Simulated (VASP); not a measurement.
A run of VASP 6.6.1 is set up as follows.

The input INCAR:

```
PREC     = Accurate       # precision mode
ENCUT    = 500            # plane-wave cutoff, eV
EDIFF    = 1E-6           # SCF threshold, eV
ISMEAR   = 0              # smearing method
SIGMA    = 0.05           # smearing width, eV
LREAL    = F              # projectors in reciprocal space
LASPH    = T              # aspherical terms in the spheres
NELM     = 120            # most SCF steps
ALGO     = Normal         # electronic algorithm
ISIF     = 2              # what is computed and relaxed
LWAVE    = F              # write WAVECAR
LCHARG   = F              # write CHGCAR
GGA      = PS             # functional
NBANDS   = 26             # bands
GGA_COMPAT= F
```

File KPOINTS:

```
Automatic mesh
0
Gamma
  9 9 6
```

Contents of POSCAR:

```
ZnS
1.0
    3.7814465092      0.0000000000      0.0000000000
   -1.8907232546      3.2748287400      0.0000000000
    0.0000000000      0.0000000000      6.2087146531
Zn S
2 2
Direct
    0.3217290192      0.6666666667      0.0054424479
    0.6782709808      0.3333333333      0.5054424479
    0.3050372832      0.6666666667      0.3795575521
    0.6949627168      0.3333333333      0.8795575521
```

Potentials or basis: VASP PAW PBE potentials, release 64 (Zn, S).

Command:

```sh
$ cat potpaw_PBE.64/Zn/POTCAR potpaw_PBE.64/S/POTCAR > POTCAR
$ mpirun -np 1 vasp_std > vasp.out
```

**Question.** What does it give for the band gap on the k mesh?

**Answer.** 2.13 eV.

**Question.** What does it give for the largest force?

**Answer.** 1.121 eV/Å.

Forces on the atoms (eV/Å):
```
Zn   0.910  0.238  0.151
Zn  -0.910 -0.238  0.151
S    1.080  0.258 -0.151
S   -1.080 -0.258 -0.151
```

Caveat: the cell differs from its parent crystal (atoms displaced along a vibrational mode); the PAW data sets were made with another functional, which shifts forces and pressure a little.

Time and hardware: the PBEsol single point behind this (4 atoms in its input) took 3.1 min on one MPI rank of virtual AMD Turin. The host was shared with other jobs.
